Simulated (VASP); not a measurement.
# B6Br (Pm-3m) in VASP: further runs

The runs below take B6Br through single point, with PBE.

Everything below comes from runs of VASP 6.6.1. Logs are shortened: lines on timing, memory, paths and dates and some standing lists are left out, and cuts for length are marked.

## Step 1: The cell of the first run

The structure is cubic, space group Pm-3m (No. 221). The conventional cell has a = 4.238 Å, b = 4.238 Å, c = 4.238 Å, α = 90.00°, β = 90.00°, γ = 90.00°. B (site symmetry 4mm) has 5 B at 1.67 to 1.81 Å within 2.2 Å. Within 4.3 Å of Br (site symmetry m-3m) lie 24 B at 3.11 Å and 6 Br at 4.24 Å.

The cell was generated, and may not be a known phase.

## Step 2: Single point, PBE

The input, INCAR:

```
SYSTEM = B6Br
PREC = Accurate
ENCUT = 500
EDIFF = 1E-6
ISMEAR = 0
SIGMA = 0.1
LREAL = .FALSE.
LASPH = .TRUE.
NELM = 120
ALGO = Normal
ISIF = 2
LWAVE = .FALSE.
LCHARG = .FALSE.
GGA = PE
NBANDS = 22
GGA_COMPAT = .FALSE.
```

The input, KPOINTS:

```
regular mesh
0
G
  4 4 4
  0 0 0
```

The input, POSCAR:

```
B6Br
1.0
    4.2375331119      0.0000000000      0.0000000000
    0.0000000000      4.2375331119      0.0000000000
    0.0000000000      0.0000000000      4.2375331119
B Br
6 1
Direct
    0.1974320527      0.5000000000      0.5000000000
    0.5000000000      0.1974320527      0.5000000000
    0.8025679473      0.5000000000      0.5000000000
    0.5000000000      0.8025679473      0.5000000000
    0.5000000000      0.5000000000      0.1974320527
    0.5000000000      0.5000000000      0.8025679473
    0.0000000000      0.0000000000      0.0000000000
```

Potentials or basis: VASP PAW PBE potentials, release 64 (B, Br).

Command:

```console
$ cat potpaw_PBE.64/B/POTCAR potpaw_PBE.64/Br/POTCAR > POTCAR
$ mpirun -np 1 vasp_std > vasp.out
```

OUTCAR:

```text
SYSTEM = B6Br
   PREC = Accurate
   ENCUT = 500
   EDIFF = 1E-6
   ISMEAR = 0
   LREAL = .FALSE.
   LASPH = .TRUE.
   NELM = 120
   ISIF = 2
   GGA = PE

 ion  position               nearest neighbor table
   1  0.197  0.500  0.500-   3 1.67   2 1.81   4 1.81   5 1.81   6 1.81
   2  0.500  0.197  0.500-   4 1.67   3 1.81   1 1.81   5 1.81   6 1.81
   3  0.803  0.500  0.500-   1 1.67   2 1.81   4 1.81   5 1.81   6 1.81
   4  0.500  0.803  0.500-   2 1.67   1 1.81   3 1.81   5 1.81   6 1.81
   5  0.500  0.500  0.197-   6 1.67   2 1.81   3 1.81   4 1.81   1 1.81
   6  0.500  0.500  0.803-   5 1.67   2 1.81   3 1.81   4 1.81   1 1.81
   7  0.000  0.000  0.000-

  LATTYP: Found a simple cubic cell.
 ALAT       =     4.2375331119

  Lattice vectors:

 A1 = (   4.2375331119,   0.0000000000,   0.0000000000)
 A2 = (   0.0000000000,   4.2375331119,   0.0000000000)
 A3 = (   0.0000000000,   0.0000000000,   4.2375331119)

Analysis of symmetry for initial positions (statically):
=====================================================================
 Subroutine PRICEL returns:
 Original cell was already a primitive cell.

 Routine SETGRP: Setting up the symmetry group for a
 simple cubic supercell.

 Subroutine GETGRP returns: Found 48 space group operations
 (whereof 48 operations were pure point group operations)
 out of a pool of 48 trial point group operations.

The static configuration has the point symmetry O_h .

Analysis of symmetry for dynamics (positions and initial velocities):
=====================================================================
 Subroutine PRICEL returns:
 Original cell was already a primitive cell.

 Routine SETGRP: Setting up the symmetry group for a
 simple cubic supercell.

 Subroutine GETGRP returns: Found 48 space group operations
 (whereof 48 operations were pure point group operations)
 out of a pool of 48 trial point group operations.

The dynamic configuration has the point symmetry O_h .

 Subroutine INISYM returns: Found 48 space group operations
 (whereof 48 operations are pure point group operations),
 and found     1 'primitive' translations

----------------------------------------------------------------------------------------

                                     Primitive cell

  volume of cell :      76.0921

  direct lattice vectors                    reciprocal lattice vectors
     4.237533112  0.000000000  0.000000000     0.235986357  0.000000000  0.000000000
     0.000000000  4.237533112  0.000000000     0.000000000  0.235986357  0.000000000
     0.000000000  0.000000000  4.237533112     0.000000000  0.000000000  0.235986357

  length of vectors
     4.237533112  4.237533112  4.237533112     0.235986357  0.235986357  0.235986357

  position of ions in fractional coordinates (direct lattice)
     0.197432053  0.500000000  0.500000000
     0.500000000  0.197432053  0.500000000
     0.802567947  0.500000000  0.500000000
     0.500000000  0.802567947  0.500000000
     0.500000000  0.500000000  0.197432053
     0.500000000  0.500000000  0.802567947
     0.000000000  0.000000000  0.000000000

  ion indices of the primitive-cell ions
   primitive index   ion index
                 1           1
                 2           2
                 3           3
                 4           4
                 5           5
                 6           6
                 7           7

----------------------------------------------------------------------------------------

 KPOINTS: regular mesh

Automatic generation of k-mesh.
 Grid dimensions read from file:
 generate k-points for:    4    4    4

 Generating k-lattice:

  Cartesian coordinates                     Fractional coordinates (reciprocal lattice)
     0.058996589  0.000000000  0.000000000     0.250000000  0.000000000  0.000000000
     0.000000000  0.058996589  0.000000000     0.000000000  0.250000000  0.000000000
     0.000000000  0.000000000  0.058996589     0.000000000  0.000000000  0.250000000

  Length of vectors
     0.058996589  0.058996589  0.058996589

  Shift w.r.t. Gamma in fractional coordinates (k-lattice)
     0.000000000  0.000000000  0.000000000

 Subroutine IBZKPT returns following result:
 ===========================================

 Found     10 irreducible k-points:

 Following reciprocal coordinates:
            Coordinates               Weight
  0.000000  0.000000  0.000000      1.000000
  0.250000  0.000000  0.000000      6.000000
  0.500000  0.000000  0.000000      3.000000
  0.250000  0.250000  0.000000     12.000000
  0.500000  0.250000  0.000000     12.000000
  0.500000  0.500000  0.000000      3.000000
  0.250000  0.250000  0.250000      8.000000
  0.500000  0.250000  0.250000     12.000000
  0.500000  0.500000  0.250000      6.000000
  0.500000  0.500000  0.500000      1.000000
   k-points           NKPTS =     10   k-points in BZ     NKDIM =     10   number of bands    NBANDS=     22
   number of dos      NEDOS =    301   number of ions     NIONS =      7
   total plane-waves  NPLWV =  32768
   dimension x,y,z NGX =    32 NGY =   32 NGZ =   32
   dimension x,y,z NGXF=    64 NGYF=   64 NGZF=   64
   ions per type =               6   1
   NGX,Y,Z   is equivalent  to a cutoff of  12.55, 12.55, 12.55 a.u.
   NGXF,Y,Z  is equivalent  to a cutoff of  25.11, 25.11, 25.11 a.u.
 SYSTEM =  B6Br
   PREC   = accura    normal or accurate (medium, high low for compatibility)
   ISTART =      0    job   : 0-new  1-cont  2-samecut
   ICHARG =      2    charge: 1-file 2-atom 10-const
   ISPIN  =      1    spin polarized calculation?
   LNONCOLLINEAR =      F non collinear calculations
   LSORBIT =      F    spin-orbit coupling
   LASPH  =      T    aspherical Exc in radial PAW
   ENCUT  =  500.0 eV  36.75 Ry    6.06 a.u.   7.73  7.73  7.73*2*pi/ulx,y,z
   NELM   =    120;   NELMIN=  2; NELMDL= -5     # of ELM steps
   EDIFF  = 0.1E-05   stopping-criterion for ELM
   LREAL  =      F    real-space projection
   EDIFFG = 0.1E-04   stopping-criterion for IOM
   NSW    =      0    number of steps for IOM
   IBRION =     -1    ionic relax: 0-MD 1-quasi-New 2-CG
   NFREE  =      0    steps in history (QN), initial steepest desc. (CG)
   ISIF   =      2    stress and relaxation
   ISYM   =      2    0-nonsym 1-usesym 2-fastsym
   POTIM  = 0.5000    time-step for ionic-motion
   TEBEG  =    0.0;   TEEND  =   0.0 temperature during run
   PSTRESS=    0.0 pullay stress
   NELECT =      25.0000    total number of electrons
   NUPDOWN=      -1.0000    fix difference up-down
   EMIN   =  10.00;   EMAX   =-10.00  energy-range for DOS
   EFERMI =   0.00;   METHOD = LEGACY
   ISMEAR =     0;   SIGMA  =   0.10  broadening in eV -4-tet -1-fermi 0-gaus
   EFERMI_NEDOS =   21; number of points for ismear=-14 and -15
   IALGO  =     38    algorithm
   IMIX   =      4    mixing-type and parameters
     AMIX     =   0.40;   BMIX     =  1.00
     AMIX_MAG =   1.60;   BMIX_MAG =  1.00
  volume/ion in A,a.u.               =      10.87        73.36
  Fermi-wavevector in a.u.,A,eV,Ry     =   1.129644  2.134718 17.362345  1.276096
  Thomas-Fermi vector in A             =   2.266338
   LORBIT       =      0    0 simple, 1 ext, 2 COOP (PROOUT), +10 PAW based schemes
   GGA     = PE    functional components
   LHFCALC =     F    Hartree Fock is set to
   AEXX    =    0.0000 exact exchange contribution
   IVDW    =     0    specifies the selected vdW correction
   LEPSILON=     F    determine dielectric tensor
   LRPA    =     F    only Hartree local field effects (RPA)
 non-spin polarized calculation
 Gauss-broadening in eV      SIGMA  =   0.10
  energy-cutoff  :      500.00
  volume of cell :       76.09
 maximum number of plane-waves:      1956
 NGX is ok and might be reduce to    32

 number of electron      25.0000000 magnetization

 Free energy of the ion-electron system (eV)
  ---------------------------------------------------
  ext. energy  EPLUGINS =         0.00000000
  ---------------------------------------------------
  free energy    TOTEN  =       -37.69245465 eV

  energy without entropy =      -37.68578502  energy(sigma->0) =      -37.68911984

 E-fermi :   3.3120     XC(G=0): -10.4685

 val. band max:        3.1611948763   @ k =   0.2500   0.2500   0.0000
 cond. band min:       3.4217469244   @ k =   0.2500   0.2500   0.2500
 fundamental gap:      0.2605520482
 Fermi energy:         3.3119959048

 k-point     1 :       0.0000    0.0000    0.0000
  band No.  band energies     occupation
      1     -11.9369      2.00000
      2      -9.4354      2.00000
      3      -2.8938      2.00000
      4      -2.8938      2.00000
      5      -2.8938      2.00000
      6      -1.7027      2.00000
[... 14 lines left out ...]
     21      12.6695      0.00000
     22      12.6695      0.00000

 k-point     2 :       0.2500    0.0000    0.0000
  band No.  band energies     occupation
      1     -11.7552      2.00000
      2      -9.5968      2.00000
      3      -3.9186      2.00000
      4      -2.5597      2.00000
      5      -2.5597      2.00000
      6      -2.1808      2.00000
[... 14 lines left out ...]
     21      12.5240      0.00000
     22      12.9258      0.00000

 k-point     3 :       0.5000    0.0000    0.0000
  band No.  band energies     occupation
      1     -11.5250      2.00000
      2      -9.8214      2.00000
      3      -4.3919      2.00000
      4      -2.6327      2.00000
      5      -2.0329      2.00000
      6      -2.0329      2.00000
[... 14 lines left out ...]
     21      14.9718      0.00000
     22      14.9890      0.00000

 k-point     4 :       0.2500    0.2500    0.0000
  band No.  band energies     occupation
      1     -11.6113      2.00000
      2      -9.6201      2.00000
      3      -4.2996      2.00000
      4      -3.7166      2.00000
      5      -2.2448      2.00000
      6      -1.8662      2.00000
[... 14 lines left out ...]
     21      12.6779      0.00000
     22      13.1512      0.00000

 k-point     5 :       0.5000    0.2500    0.0000
  band No.  band energies     occupation
      1     -11.4431      2.00000
      2      -9.6737      2.00000
      3      -4.7006      2.00000
      4      -4.1863      2.00000
      5      -1.7710      2.00000
      6      -1.6202      2.00000
[... 14 lines left out ...]
     21      13.3512      0.00000
     22      14.1171      0.00000

 k-point     6 :       0.5000    0.5000    0.0000
  band No.  band energies     occupation
      1     -11.3564      2.00000
      2      -9.5028      2.00000
      3      -5.0091      2.00000
      4      -5.0091      2.00000
      5      -1.4213      2.00000
      6      -1.3961      2.00000
[... 14 lines left out ...]
     21      13.3688      0.00000
     22      14.4626      0.00000

 k-point     7 :       0.2500    0.2500    0.2500
  band No.  band energies     occupation
      1     -11.4978      2.00000
      2      -9.5762      2.00000
      3      -3.9915      2.00000
      4      -3.9915      2.00000
      5      -3.8616      2.00000
      6      -0.0438      2.00000
[... 14 lines left out ...]
     21      13.4163      0.00000
     22      13.6572      0.00000

 k-point     8 :       0.5000    0.2500    0.2500
  band No.  band energies     occupation
      1     -11.3722      2.00000
      2      -9.5388      2.00000
      3      -4.6730      2.00000
      4      -4.1218      2.00000
      5      -3.5365      2.00000
      6      -1.0958      2.00000
[... 14 lines left out ...]
     21      13.7771      0.00000
     22      14.1178      0.00000

 k-point     9 :       0.5000    0.5000    0.2500
  band No.  band energies     occupation
      1     -11.2979      2.00000
      2      -9.3849      2.00000
      3      -4.6926      2.00000
      4      -4.6926      2.00000
      5      -3.4222      2.00000
      6      -1.0858      2.00000
[... 14 lines left out ...]
     21      13.5022      0.00000
     22      13.5022      0.00000

 k-point    10 :       0.5000    0.5000    0.5000
  band No.  band energies     occupation
      1     -11.2371      2.00000
      2      -9.2529      2.00000
      3      -4.2173      2.00000
      4      -4.2173      2.00000
      5      -4.2173      2.00000
      6      -1.8041      2.00000
[... 14 lines left out ...]
     21      12.2345      0.00000
     22      12.7728      0.00000

------------------------ aborting loop because EDIFF is reached ----------------------------------------

  FORCE on cell =-STRESS in cart. coord.  units (eV):
  Direction    XX          YY          ZZ          XY          YZ          ZX
  --------------------------------------------------------------------------------------
  -------------------------------------------------------------------------------------
  Total        0.1012880      0.1012880      0.1012880     -0.0000000     -0.0000000      0.0000000
  in kB        2.1326965      2.1326965      2.1326965     -0.0000000     -0.0000000      0.0000000
  external PRESSURE =       2.1326965 kB  Pullay stress =       0.0000000 kB

 VOLUME and BASIS-vectors are now :
 -----------------------------------------------------------------------------
  energy-cutoff  :      500.00
  volume of cell :       76.09
      direct lattice vectors                 reciprocal lattice vectors
     4.237533112  0.000000000  0.000000000     0.235986357  0.000000000  0.000000000
     0.000000000  4.237533112  0.000000000     0.000000000  0.235986357  0.000000000
     0.000000000  0.000000000  4.237533112     0.000000000  0.000000000  0.235986357

 POSITION                                       TOTAL-FORCE (eV/Angst)
 -----------------------------------------------------------------------------------
      0.83662      2.11877      2.11877        -0.012544      0.000000      0.000000
      2.11877      0.83662      2.11877         0.000000     -0.012544      0.000000
      3.40091      2.11877      2.11877         0.012544     -0.000000      0.000000
      2.11877      3.40091      2.11877         0.000000      0.012544      0.000000
      2.11877      2.11877      0.83662         0.000000     -0.000000     -0.012544
      2.11877      2.11877      3.40091         0.000000      0.000000      0.012544
      0.00000      0.00000      0.00000         0.000000     -0.000000      0.000000
 -----------------------------------------------------------------------------------
    total drift:                                0.000000     -0.000000      0.000000

  FREE ENERGIE OF THE ION-ELECTRON SYSTEM (eV)
  ---------------------------------------------------
  free  energy   TOTEN  =       -37.6924546542 eV

  energy  without entropy=      -37.6857850207  energy(sigma->0) =      -37.68911984
```

It took 17 s on 1 thread of Intel Xeon 8481C, shared host; peak memory 0.17 GiB.

What came out:

- Free energy: -37.6925 eV
- Pressure: 0.2 GPa
- Largest force: 0.013 eV/Å
- Band gap on the k mesh: zero (an odd number of electrons rules out a gap without spin polarisation)

Forces in eV/Å, atoms in the order of the input:
```
B   -0.013  0.000  0.000
B    0.000 -0.013  0.000
B    0.013  0.000  0.000
B    0.000  0.013  0.000
B    0.000  0.000 -0.013
B    0.000  0.000  0.013
Br   0.000  0.000  0.000
```

Caveat: the k points lie up to 0.37 Å⁻¹ apart, too coarse for converged energies and pressures of a metal; an odd number of electrons without spin polarisation forces a metal; a magnetic or distorted state may lie lower.

## Step 3: Single point, PBE

This run uses another cell than the first one, of 10.74 Å³/atom.

The input, INCAR:

```
SYSTEM = B6Br
  ALGO = Normal
  EDIFF = 1E-6
  ENCUT = 500
  GGA = PE
  GGA_COMPAT = .FALSE.
  ISIF = 2
  ISMEAR = 0
  LASPH = .TRUE.
  LCHARG = .TRUE.
  LELF = .TRUE.
  LREAL = .FALSE.
  LVHAR = .TRUE.
  LWAVE = .FALSE.
  NBANDS = 22
  NELM = 120
  PREC = Accurate
  SIGMA = 0.1
```

The input, KPOINTS:

```
k-points
0
G
  4 4 4
  0 0 0
```

The input, POSCAR:

```
B6Br
1.0
    4.2208319300      0.0000000000      0.0000000000
    0.0000000000      4.2208319300      0.0000000000
    0.0000000000      0.0000000000      4.2208319300
B Br
6 1
Direct
    0.2070000000      0.5000000000      0.5000000000
    0.5000000000      0.2070000000      0.5000000000
    0.7930000000      0.5000000000      0.5000000000
    0.5000000000      0.7930000000      0.5000000000
    0.5000000000      0.5000000000      0.2070000000
    0.5000000000      0.5000000000      0.7930000000
    0.0000000000      0.0000000000      0.0000000000
```

Potentials or basis: VASP PAW PBE potentials, release 64 (B, Br).

Command:

```console
$ cat potpaw_PBE.64/B/POTCAR potpaw_PBE.64/Br/POTCAR > POTCAR
$ mpirun -np 1 vasp_std > vasp.out
```

OUTCAR:

```text
SYSTEM = B6Br
   EDIFF = 1E-6
   ENCUT = 500
   GGA = PE
   ISIF = 2
   ISMEAR = 0
   LASPH = .TRUE.
   LREAL = .FALSE.
   NELM = 120
   PREC = Accurate

 ion  position               nearest neighbor table
   1  0.207  0.500  0.500-   3 1.75   2 1.75   4 1.75   5 1.75   6 1.75
   2  0.500  0.207  0.500-   4 1.75   3 1.75   1 1.75   5 1.75   6 1.75
   3  0.793  0.500  0.500-   1 1.75   2 1.75   4 1.75   5 1.75   6 1.75
   4  0.500  0.793  0.500-   2 1.75   1 1.75   3 1.75   5 1.75   6 1.75
   5  0.500  0.500  0.207-   6 1.75   2 1.75   3 1.75   4 1.75   1 1.75
   6  0.500  0.500  0.793-   5 1.75   2 1.75   3 1.75   4 1.75   1 1.75
[... 444 lines left out ...]
  Total        2.0105606      2.0105606      2.0105606     -0.0000000     -0.0000000      0.0000000
  in kB       42.8384327     42.8384327     42.8384327     -0.0000000     -0.0000000      0.0000000
  external PRESSURE =      42.8384327 kB  Pullay stress =       0.0000000 kB

 VOLUME and BASIS-vectors are now :
 -----------------------------------------------------------------------------
  energy-cutoff  :      500.00
  volume of cell :       75.20
      direct lattice vectors                 reciprocal lattice vectors
     4.220831930  0.000000000  0.000000000     0.236920118  0.000000000  0.000000000
     0.000000000  4.220831930  0.000000000     0.000000000  0.236920118  0.000000000
     0.000000000  0.000000000  4.220831930     0.000000000  0.000000000  0.236920118

 POSITION                                       TOTAL-FORCE (eV/Angst)
 -----------------------------------------------------------------------------------
      0.87371      2.11042      2.11042        -2.553005     -0.000000      0.000000
      2.11042      0.87371      2.11042         0.000000     -2.553005      0.000000
      3.34712      2.11042      2.11042         2.553005     -0.000000     -0.000000
      2.11042      3.34712      2.11042         0.000000      2.553005     -0.000000
      2.11042      2.11042      0.87371         0.000000     -0.000000     -2.553005
      2.11042      2.11042      3.34712         0.000000     -0.000000      2.553005
      0.00000      0.00000      0.00000         0.000000     -0.000000      0.000000
 -----------------------------------------------------------------------------------
    total drift:                                0.000000     -0.000000     -0.000000

  FREE ENERGIE OF THE ION-ELECTRON SYSTEM (eV)
  ---------------------------------------------------
  free  energy   TOTEN  =       -37.3686029101 eV

  energy  without entropy=      -37.3571356572  energy(sigma->0) =      -37.36286928
```

It took 15 s on 1 thread of Intel Xeon (Emerald Rapids), shared host; peak memory 0.17 GiB.

What came out:

```
Free energy            : -37.3686 eV
Pressure               : 4.3 GPa
Largest force          : 2.553 eV/Å
Band gap on the k mesh : zero (an odd number of electrons rules out a gap without spin polarisation)
```

Forces on the atoms (eV/Å):
```
B   -2.553  0.000  0.000
B    0.000 -2.553  0.000
B    2.553  0.000  0.000
B    0.000  2.553  0.000
B    0.000  0.000 -2.553
B    0.000  0.000  2.553
Br   0.000  0.000  0.000
```

Levels at points of the mesh, in eV from the Fermi level:
```csv
k point,band 9,band 10,band 11,band 12,band 13,band 14,band 15,band 16
"(0.00, 0.00, 0.00)",-1.47,-1.47,-1.47,0.29,0.29,0.29,4.04,4.04
"(0.50, 0.00, 0.00)",-3.31,-0.92,-0.66,0.26,0.26,0.43,2.37,5.38
"(0.50, 0.50, 0.00)",-1.74,-1.74,-1.57,-1.57,-0.72,-0.72,5.67,5.67
"(0.50, 0.50, 0.50)",-0.49,-0.49,-0.49,0.58,0.58,0.58,5.82,9.07
```

Caveat: the k points lie up to 0.37 Å⁻¹ apart, too coarse for converged energies and pressures of a metal; an odd number of electrons without spin polarisation forces a metal; a magnetic or distorted state may lie lower.

The gap in the log of VASP goes by the Fermi energy; the results here count the filled bands.